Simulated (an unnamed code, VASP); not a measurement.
# TePdS: VASP beside the unnamed code

```
CELL_PARAMETERS angstrom
3.98858 0.00000 0.00000
-1.99429 3.45422 0.00000
0.00000 0.00000 30.65531
ATOMIC_POSITIONS crystal
Pd 0.33333 0.66667 0.29433
S 0.66667 0.33333 0.33315
Te 0.66667 0.33333 0.25328
```

Alike in both runs: task single point; functional PBE0; k mesh 6 × 6 × 1; no spin polarisation.

|  | VASP | unnamed code |
| --- | --- | --- |
| version | VASP 6.6.1 | unnamed code |
| potentials or method | VASP PAW PBE potentials, release 64 (Pd, S, Te) | plane waves, PAW |
| plane-wave cutoff (eV) | 520 | 420 |
| occupations | gaussian, width 0.01 eV | fixed |
| valence electrons in the cell | 22 | 40 |

|  | VASP | unnamed code | unnamed code less VASP |
| --- | --- | --- | --- |
| gap on the k mesh at the Fermi level (eV) | 0.59 | 0.56 | -0.032 |
| rms of the force components (eV/Å) | 0.215 | 0.172 | -0.0423 |

Atom by atom the forces differ by 0.045 eV/Å (rms over components). VASP's potentials hold 22 valence electrons a cell and the unnamed code's 40, so a difference there can come from the potentials and not from the codes. The unnamed code's warnings: stress exchange threshold loose, stress scf threshold loose, xc potential rough in thin density.

Neither program's run includes spin-orbit coupling.

How long it took:

- unnamed code: 194 s of wall time on 4 threads of an Arm Neoverse V1, started by `dft run input.yaml --threads 4 --pin off --max-ram 5529MiB --backend cpu --events-out ev --progress --plain --runs-dir out`.

Each run was timed once on a shared host, so it is rough. A time includes anything else that the run computed. The unnamed code was a development build.
